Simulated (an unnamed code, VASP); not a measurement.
## Two plane-wave programs on Al2O

The input INCAR:

```
SYSTEM = Al2O
  PREC = Accurate
  ENCUT = 1340
  EDIFF = 1E-7
  ISMEAR = 0
  SIGMA = 0.1
  LREAL = .FALSE.
  LASPH = .TRUE.
  NELM = 120
  ALGO = Normal
  ISIF = 3
  LWAVE = .FALSE.
  LCHARG = .FALSE.
  GGA = PE
  IBRION = 2
  NSW = 90
  EDIFFG = -0.04
  GGA_COMPAT = .FALSE.
  NELMIN = 4
```

Contents of KPOINTS:

```
Automatic mesh
0
G
  4 4 4
  0 0 0
```

Contents of POSCAR:

```
Al2O
1.0
    4.6023649400      0.0000000000      0.0000000000
    0.0000000000      4.6023649400      0.0000000000
    0.0000000000      0.0000000000      4.0957908400
Al O
4 2
Direct
    0.0000000000      0.0000000000      0.2500000000
    0.0000000000      0.0000000000      0.7500000000
    0.0000000000      0.5000000000      0.5000000000
    0.5000000000      0.0000000000      0.0000000000
    0.5000000000      0.5000000000      0.0000000000
    0.5000000000      0.5000000000      0.5000000000
```

Input for the unnamed code:

```yaml
crystal:
  lattice:
    - [4.60236494, 0.0, 0.0]
    - [0.0, 4.60236494, 0.0]
    - [0.0, 0.0, 4.09579084]
  atoms:
    - { symbol: Al, position: [0.0, 0.0, 0.25] }
    - { symbol: Al, position: [0.0, 0.0, 0.75] }
    - { symbol: Al, position: [0.0, 0.5, 0.5] }
    - { symbol: Al, position: [0.5, 0.0, 0.0] }
    - { symbol: O, position: [0.5, 0.5, 0.0] }
    - { symbol: O, position: [0.5, 0.5, 0.5] }
basis:
  ecutwfc: 420
kpoints:
  mp_grid: { grid: [4, 4, 4] }
hamiltonian:
  xc: pbe
scf:
  occupations: { method: gaussian, width: 0.1 }
  lower_state_search: "off"
output:
  forces: true
  stress: true
  eigenvalues: true
relax:
  adjacent_minimum: "off"
  f_tol: 0.04
  max_steps: 70
  cell: { stress_tol: 0.4 }
```

Alike in both runs: task relaxation of cell and atoms; functional PBE; k mesh 4 × 4 × 4; occupations gaussian, width 0.1 eV; no spin polarisation.

|  | VASP | unnamed code |
| --- | --- | --- |
| version | VASP 6.6.1 | unnamed code |
| potentials or method | VASP PAW PBE potentials, release 64 (Al, O_h) | scalar-relativistic, plane waves, PAW |
| plane-wave cutoff (eV) | 1340 | 420 |
| valence electrons in the cell | 24 | 24 |

The unnamed code gave:

* gap on the k mesh at the Fermi level, each at its own relaxed structure (eV): none
* relaxed volume (Å³/atom): 18.10
* relaxed length of the cell vector where the two differ most in proportion (Å): 9.326

Question: Which values does VASP return?

Answer: gap on the k mesh at the Fermi level, each at its own relaxed structure (eV): none; relaxed volume (Å³/atom): 15.93; relaxed length of the cell vector where the two differ most in proportion (Å): 7.180.

A gap of «none» marks a metal or a gap that the smearing closes. One of these differences is far larger than is usual between the two programs; its cause wasn't traced.

The k mesh is coarse, so the values compare programs but aren't converged.

Time and hardware:

|  | unnamed code | VASP |
| --- | --- | --- |
| wall time | 67 s | not given |
| run on | 1 thread | 1 core |
| processor | Arm Neoverse V1 | Intel Xeon 6975P-C (Granite Rapids) |
| launch command | `dft run input.yaml --threads 1 --pin off --max-ram 2560MiB --backend cpu --events-out ev --progress --plain --runs-dir out` | `mpirun -np 1 vasp_std > vasp.out` |

Each run was timed once on a shared host, so it is rough. The unnamed code's time covers its whole relaxation, of 34 steps. The unnamed code was a development build.
